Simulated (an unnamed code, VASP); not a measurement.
**Two plane-wave programs on MgO**

```xyz
8
Lattice="3.5213 0.0000 0.0000 1.7607 -3.0495 -4.2394 1.7607 3.0495 -4.2394" Properties=species:S:1:pos:R:3 pbc="T T T"
Mg    5.2820    1.0165   -5.2874
Mg    3.5213   -2.0330   -5.2874
Mg    1.7607   -1.0165   -3.1677
Mg    3.5213    2.0330   -3.1677
O     3.5213   -2.0330   -3.1975
O     1.7607    1.0165   -3.1975
O     3.5213    2.0330   -5.3172
O     5.2820   -1.0165   -5.3172
```

Change from the starting cell: mode 12 frozen in at -0.018 Å and mode 21 at +0.000 Å (largest displacements).

Alike in both runs: task single point; functional PBE; k mesh 8 × 8 × 8; occupations gaussian, width 0.05 eV; no spin polarisation.

|  | VASP | unnamed code |
| --- | --- | --- |
| version | VASP 6.6.1 | unnamed code |
| potentials or method | VASP PAW PBE potentials, release 64 (Mg, O) | scalar-relativistic, plane waves, PAW |
| plane-wave cutoff (eV) | 520 | 520 |
| valence electrons in the cell | 32 | 64 |

```tsv
	VASP	unnamed code	unnamed code less VASP
gap on the k mesh at the Fermi level (eV)	3.26	3.28	+0.021
least direct gap on the mesh (eV)	3.26	3.28	+0.021
pressure (GPa)	-0.5	0.1	+0.59
traceless stress, the component that is largest in VASP (GPa)	0.07	0.18	+0.108
rms of the force components (eV/Å)	0.074	0.073	-0.0008
```

Atom by atom the forces differ by 0.001 eV/Å (rms over components). VASP's potentials hold 32 valence electrons a cell and the unnamed code's 64, so a difference there can come from the potentials and not from the codes.

Cost of the runs:

- unnamed code: 39 s of wall time on 2 threads of an Arm Neoverse N1, started by `dft run input.yaml --threads 2 --pin off --max-ram 4096MiB --backend cpu --events-out ev --progress --plain --runs-dir out`.

Each time is that of a single run on a shared host, so it is rough. A time includes anything else that the run computed. The unnamed code was a development build.
